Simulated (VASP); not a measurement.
Wanted: the native input for a VASP 6.6.1 run.

* Task: single point
* Functional: PBE
* Potentials or basis: VASP PAW PBE potentials, release 64 (Mg, Se)
* Cutoff: 600 eV
* k mesh: 5 × 5 × 5
* Occupations: gaussian, width 0.01 eV
* Spin: no spin polarisation
* Dipole correction: no
* Further INCAR settings: ALGO = Normal; EDIFF = 1e-06; NBANDS = 11

The structure of MgSe lies in POSCAR:

```
MgSe
1.0
    0.0000000000      2.7255000000      2.7255000000
    2.7255000000      0.0000000000      2.7255000000
    2.7255000000      2.7255000000      0.0000000000
Mg Se
1 1
Direct
    0.0000000000      0.0000000000      0.0000000000
    0.5000000000      0.5000000000      0.5050000000
```

These files were run (other wordings do the same):

INCAR

```
PREC = Accurate ; ENCUT = 600
EDIFF = 1E-6 ; ISMEAR = 0
SIGMA = 0.01 ; LREAL = False
LASPH = True ; NELM = 120
ALGO = Normal ; ISIF = 2
LWAVE = False ; LCHARG = True
GGA = PE ; LELF = True
LVHAR = True ; NBANDS = 11
GGA_COMPAT = False
```

KPOINTS

```
Automatic mesh
0
Gamma
  5 5 5
```

Potentials or basis: VASP PAW PBE potentials, release 64 (Mg, Se).

Command:

```bash
$ cat potpaw_PBE.64/Mg/POTCAR potpaw_PBE.64/Se/POTCAR > POTCAR
$ mpirun -np 1 vasp_std > vasp.out
```

Results of the run:

The pressure is 2.0 GPa and the largest force is 0.048 eV/Å. The band gap on the k mesh is 2.20 eV, indirect (least direct gap 2.59 eV).

Wall time 15 s on 1 thread of Intel(R) Xeon(R) 6975P-C (Granite Rapids) (shared host), peak memory 0.17 GiB.
